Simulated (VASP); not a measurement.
# Cd7S (Pm-3m) in VASP: single point with PBE

Aim: the single point of Cd7S with PBE.

Everything below comes from runs of VASP 6.6.1. Logs are shortened: lines on timing, memory, paths and dates and some standing lists are left out, and cuts for length are marked.

## 1. The cell of the first run

It takes space group Pm-3m (No. 221, cubic). The conventional cell has a = 5.900 Å, b = 5.900 Å, c = 5.900 Å, α = 90.00°, β = 90.00°, γ = 90.00°. Within 3.9 Å of Cd (site symmetry 4/mmm) lie 4 Cd at 2.95 Å and 2 S at 2.95 Å. Cd (site symmetry 4/mmm) has 6 Cd at 2.95 Å within 3.9 Å. Within 3.9 Å of Cd (site symmetry m-3m) lie 6 Cd at 2.95 Å. Within 3.9 Å of S (site symmetry m-3m) lie 6 Cd at 2.95 Å.

The cell was generated, and may not be a known phase.

## 2. Single point, PBE

INCAR

```
SYSTEM = Cd7S
PREC = Accurate
ENCUT = 500
EDIFF = 1E-6
ISMEAR = 0
SIGMA = 0.2
LREAL = .FALSE.
LASPH = .TRUE.
NELM = 120
ALGO = Normal
ISIF = 2
LWAVE = .FALSE.
LCHARG = .TRUE.
GGA = PE
LELF = .TRUE.
LVHAR = .TRUE.
NBANDS = 55
GGA_COMPAT = .FALSE.
```

KPOINTS

```
Automatic mesh
0
G
  3 3 3
  0 0 0
```

POSCAR

```
Cd7S
1.0
    5.8996435912      0.0000000000      0.0000000000
    0.0000000000      5.8996435912      0.0000000000
    0.0000000000      0.0000000000      5.8996435912
Cd S
7 1
Direct
    0.5000000000      0.0000000000      0.0000000000
    0.0000000000      0.5000000000      0.0000000000
    0.0000000000      0.0000000000      0.5000000000
    0.0000000000      0.5000000000      0.5000000000
    0.5000000000      0.0000000000      0.5000000000
    0.5000000000      0.5000000000      0.0000000000
    0.5000000000      0.5000000000      0.5000000000
    0.0000000000      0.0000000000      0.0000000000
```

Potentials or basis: VASP PAW PBE potentials, release 64 (Cd, S).

Run with:

```sh
> cat potpaw_PBE.64/Cd/POTCAR potpaw_PBE.64/S/POTCAR > POTCAR
> mpirun -np 1 vasp_std > vasp.out
```

OUTCAR:

```text
SYSTEM = Cd7S
   PREC = Accurate
   ENCUT = 500
   EDIFF = 1E-6
   ISMEAR = 0
   LREAL = .FALSE.
   LASPH = .TRUE.
   NELM = 120
   ISIF = 2
   GGA = PE

 ion  position               nearest neighbor table
   1  0.500  0.000  0.000-   5 2.95   6 2.95   8 2.95   5 2.95   6 2.95   8 2.95
   2  0.000  0.500  0.000-   4 2.95   6 2.95   8 2.95   4 2.95   8 2.95   6 2.95
   3  0.000  0.000  0.500-   4 2.95   5 2.95   8 2.95   8 2.95   4 2.95   5 2.95
   4  0.000  0.500  0.500-   2 2.95   3 2.95   7 2.95   2 2.95   3 2.95   7 2.95
   5  0.500  0.000  0.500-   1 2.95   3 2.95   7 2.95   1 2.95   7 2.95   3 2.95
   6  0.500  0.500  0.000-   1 2.95   2 2.95   7 2.95   7 2.95   1 2.95   2 2.95
   7  0.500  0.500  0.500-   4 2.95   5 2.95   6 2.95   6 2.95   5 2.95   4 2.95
   8  0.000  0.000  0.000-   1 2.95   2 2.95   3 2.95   3 2.95   2 2.95   1 2.95

  LATTYP: Found a simple cubic cell.
 ALAT       =     5.8996435912

  Lattice vectors:

 A1 = (   5.8996435912,   0.0000000000,   0.0000000000)
 A2 = (   0.0000000000,   5.8996435912,   0.0000000000)
 A3 = (   0.0000000000,   0.0000000000,   5.8996435912)

Analysis of symmetry for initial positions (statically):
=====================================================================
 Subroutine PRICEL returns:
 Original cell was already a primitive cell.

 Routine SETGRP: Setting up the symmetry group for a
 simple cubic supercell.

 Subroutine GETGRP returns: Found 48 space group operations
 (whereof 48 operations were pure point group operations)
 out of a pool of 48 trial point group operations.

The static configuration has the point symmetry O_h .

Analysis of symmetry for dynamics (positions and initial velocities):
=====================================================================
 Subroutine PRICEL returns:
 Original cell was already a primitive cell.

 Routine SETGRP: Setting up the symmetry group for a
 simple cubic supercell.

 Subroutine GETGRP returns: Found 48 space group operations
 (whereof 48 operations were pure point group operations)
 out of a pool of 48 trial point group operations.

The dynamic configuration has the point symmetry O_h .

 Subroutine INISYM returns: Found 48 space group operations
 (whereof 48 operations are pure point group operations),
 and found     1 'primitive' translations

----------------------------------------------------------------------------------------

                                     Primitive cell

  volume of cell :     205.3418

  direct lattice vectors                    reciprocal lattice vectors
     5.899643591  0.000000000  0.000000000     0.169501765  0.000000000  0.000000000
     0.000000000  5.899643591  0.000000000     0.000000000  0.169501765  0.000000000
     0.000000000  0.000000000  5.899643591     0.000000000  0.000000000  0.169501765

  length of vectors
     5.899643591  5.899643591  5.899643591     0.169501765  0.169501765  0.169501765

  position of ions in fractional coordinates (direct lattice)
     0.500000000  0.000000000  0.000000000
     0.000000000  0.500000000  0.000000000
     0.000000000  0.000000000  0.500000000
     0.000000000  0.500000000  0.500000000
     0.500000000  0.000000000  0.500000000
     0.500000000  0.500000000  0.000000000
     0.500000000  0.500000000  0.500000000
     0.000000000  0.000000000  0.000000000

  ion indices of the primitive-cell ions
   primitive index   ion index
                 1           1
                 2           2
                 3           3
                 4           4
                 5           5
                 6           6
                 7           7
                 8           8

----------------------------------------------------------------------------------------

 KPOINTS: Automatic mesh

Automatic generation of k-mesh.
 Grid dimensions read from file:
 generate k-points for:    3    3    3

 Generating k-lattice:

  Cartesian coordinates                     Fractional coordinates (reciprocal lattice)
     0.056500588  0.000000000  0.000000000     0.333333333  0.000000000  0.000000000
     0.000000000  0.056500588  0.000000000     0.000000000  0.333333333  0.000000000
     0.000000000  0.000000000  0.056500588     0.000000000  0.000000000  0.333333333

  Length of vectors
     0.056500588  0.056500588  0.056500588

  Shift w.r.t. Gamma in fractional coordinates (k-lattice)
     0.000000000  0.000000000  0.000000000

 Subroutine IBZKPT returns following result:
 ===========================================

 Found      4 irreducible k-points:

 Following reciprocal coordinates:
            Coordinates               Weight
  0.000000  0.000000  0.000000      1.000000
  0.333333  0.000000  0.000000      6.000000
  0.333333  0.333333  0.000000     12.000000
  0.333333  0.333333  0.333333      8.000000
   k-points           NKPTS =      4   k-points in BZ     NKDIM =      4   number of bands    NBANDS=     55
   number of dos      NEDOS =    301   number of ions     NIONS =      8
   total plane-waves  NPLWV = 110592
   dimension x,y,z NGX =    48 NGY =   48 NGZ =   48
   dimension x,y,z NGXF=    96 NGYF=   96 NGZF=   96
   ions per type =               7   1
   NGX,Y,Z   is equivalent  to a cutoff of  13.53, 13.53, 13.53 a.u.
   NGXF,Y,Z  is equivalent  to a cutoff of  27.05, 27.05, 27.05 a.u.
 SYSTEM =  Cd7S
   PREC   = accura    normal or accurate (medium, high low for compatibility)
   ISTART =      0    job   : 0-new  1-cont  2-samecut
   ICHARG =      2    charge: 1-file 2-atom 10-const
   ISPIN  =      1    spin polarized calculation?
   LNONCOLLINEAR =      F non collinear calculations
   LSORBIT =      F    spin-orbit coupling
   LASPH  =      T    aspherical Exc in radial PAW
   ENCUT  =  500.0 eV  36.75 Ry    6.06 a.u.  10.76 10.76 10.76*2*pi/ulx,y,z
   NELM   =    120;   NELMIN=  2; NELMDL= -5     # of ELM steps
   EDIFF  = 0.1E-05   stopping-criterion for ELM
   LREAL  =      F    real-space projection
   EDIFFG = 0.1E-04   stopping-criterion for IOM
   NSW    =      0    number of steps for IOM
   IBRION =     -1    ionic relax: 0-MD 1-quasi-New 2-CG
   NFREE  =      0    steps in history (QN), initial steepest desc. (CG)
   ISIF   =      2    stress and relaxation
   ISYM   =      2    0-nonsym 1-usesym 2-fastsym
   POTIM  = 0.5000    time-step for ionic-motion
   TEBEG  =    0.0;   TEEND  =   0.0 temperature during run
   PSTRESS=    0.0 pullay stress
   NELECT =      90.0000    total number of electrons
   NUPDOWN=      -1.0000    fix difference up-down
   EMIN   =  10.00;   EMAX   =-10.00  energy-range for DOS
   EFERMI =   0.00;   METHOD = LEGACY
   ISMEAR =     0;   SIGMA  =   0.20  broadening in eV -4-tet -1-fermi 0-gaus
   EFERMI_NEDOS =   21; number of points for ismear=-14 and -15
   IALGO  =     38    algorithm
   IMIX   =      4    mixing-type and parameters
     AMIX     =   0.40;   BMIX     =  1.00
     AMIX_MAG =   1.60;   BMIX_MAG =  1.00
  volume/ion in A,a.u.               =      25.67       173.21
  Fermi-wavevector in a.u.,A,eV,Ry     =   1.243550  2.349969 21.040273  1.546416
  Thomas-Fermi vector in A             =   2.377856
   LORBIT       =      0    0 simple, 1 ext, 2 COOP (PROOUT), +10 PAW based schemes
   GGA     = PE    functional components
   LHFCALC =     F    Hartree Fock is set to
   AEXX    =    0.0000 exact exchange contribution
   IVDW    =     0    specifies the selected vdW correction
   LEPSILON=     F    determine dielectric tensor
   LRPA    =     F    only Hartree local field effects (RPA)
 non-spin polarized calculation
 Gauss-broadening in eV      SIGMA  =   0.20
  energy-cutoff  :      500.00
  volume of cell :      205.34
 maximum number of plane-waves:      5238
 NGX is ok and might be reduce to    48

 number of electron      90.0000020 magnetization

 Free energy of the ion-electron system (eV)
  ---------------------------------------------------
  ext. energy  EPLUGINS =         0.00000000
  ---------------------------------------------------
  free energy    TOTEN  =        -8.41026060 eV

  energy without entropy =       -8.26909745  energy(sigma->0) =       -8.33967902

 E-fermi :   1.4701     XC(G=0):  -9.8892

 val. band max:        1.4308879444   @ k =   0.3333   0.3333   0.0000
 cond. band min:       1.4820913038   @ k =   0.3333   0.3333   0.3333
 fundamental gap:      0.0512033595
 Fermi energy:         1.4701228005

 k-point     1 :       0.0000    0.0000    0.0000
  band No.  band energies     occupation
      1     -10.5445      2.00000
      2      -7.7438      2.00000
      3      -7.7438      2.00000
      4      -7.7182      2.00000
      5      -7.5090      2.00000
      6      -7.5090      2.00000
[... 47 lines left out ...]
     54       5.3007      0.00000
     55       7.3338      0.00000

 k-point     2 :       0.3333    0.0000    0.0000
  band No.  band energies     occupation
      1     -10.4803      2.00000
      2      -7.7305      2.00000
      3      -7.6619      2.00000
      4      -7.5604      2.00000
      5      -7.4741      2.00000
      6      -7.4520      2.00000
[... 47 lines left out ...]
     54       6.9602      0.00000
     55       7.2241      0.00000

 k-point     3 :       0.3333    0.3333    0.0000
  band No.  band energies     occupation
      1     -10.4169      2.00000
      2      -7.6274      2.00000
      3      -7.5974      2.00000
      4      -7.4493      2.00000
      5      -7.3946      2.00000
      6      -7.3331      2.00000
[... 47 lines left out ...]
     54       7.1555      0.00000
     55       7.4806      0.00000

 k-point     4 :       0.3333    0.3333    0.3333
  band No.  band energies     occupation
      1     -10.3539      2.00000
      2      -7.3955      2.00000
      3      -7.3822      2.00000
      4      -7.3822      2.00000
      5      -7.2399      2.00000
      6      -7.2399      2.00000
[... 47 lines left out ...]
     54       6.4855      0.00000
     55       6.4855      0.00000

------------------------ aborting loop because EDIFF is reached ----------------------------------------

  FORCE on cell =-STRESS in cart. coord.  units (eV):
  Direction    XX          YY          ZZ          XY          YZ          ZX
  --------------------------------------------------------------------------------------
  -------------------------------------------------------------------------------------
  Total        0.0942876      0.0942876      0.0942876     -0.0000000      0.0000000      0.0000000
  in kB        0.7356779      0.7356779      0.7356779     -0.0000000      0.0000000      0.0000000
  external PRESSURE =       0.7356779 kB  Pullay stress =       0.0000000 kB

 VOLUME and BASIS-vectors are now :
 -----------------------------------------------------------------------------
  energy-cutoff  :      500.00
  volume of cell :      205.34
      direct lattice vectors                 reciprocal lattice vectors
     5.899643591  0.000000000  0.000000000     0.169501765  0.000000000  0.000000000
     0.000000000  5.899643591  0.000000000     0.000000000  0.169501765  0.000000000
     0.000000000  0.000000000  5.899643591     0.000000000  0.000000000  0.169501765

 POSITION                                       TOTAL-FORCE (eV/Angst)
 -----------------------------------------------------------------------------------
      2.94982      0.00000      0.00000         0.000000      0.000000      0.000000
      0.00000      2.94982      0.00000         0.000000      0.000000      0.000000
      0.00000      0.00000      2.94982         0.000000      0.000000      0.000000
      0.00000      2.94982      2.94982         0.000000      0.000000      0.000000
      2.94982      0.00000      2.94982         0.000000      0.000000      0.000000
      2.94982      2.94982      0.00000         0.000000      0.000000      0.000000
      2.94982      2.94982      2.94982         0.000000      0.000000      0.000000
      0.00000      0.00000      0.00000         0.000000      0.000000      0.000000
 -----------------------------------------------------------------------------------
    total drift:                                0.000000      0.000000      0.000000

  FREE ENERGIE OF THE ION-ELECTRON SYSTEM (eV)
  ---------------------------------------------------
  free  energy   TOTEN  =        -8.4102605963 eV

  energy  without entropy=       -8.2690974513  energy(sigma->0) =       -8.33967902
```

It took 96 s on 1 thread of Intel Xeon 8481C, shared host; peak memory 0.31 GiB.

What came out:

| Property | Result |
| --- | --- |
| Free energy | -8.4103 eV |
| Pressure | 0.1 GPa |
| Band gap on the k mesh | zero (bands 45 and 46 overlap by 0.17 eV) |

Caveat: semilocal functionals underestimate gaps, and a narrow one can read as zero.

The gap in the log of VASP goes by the Fermi energy; the results here count the filled bands.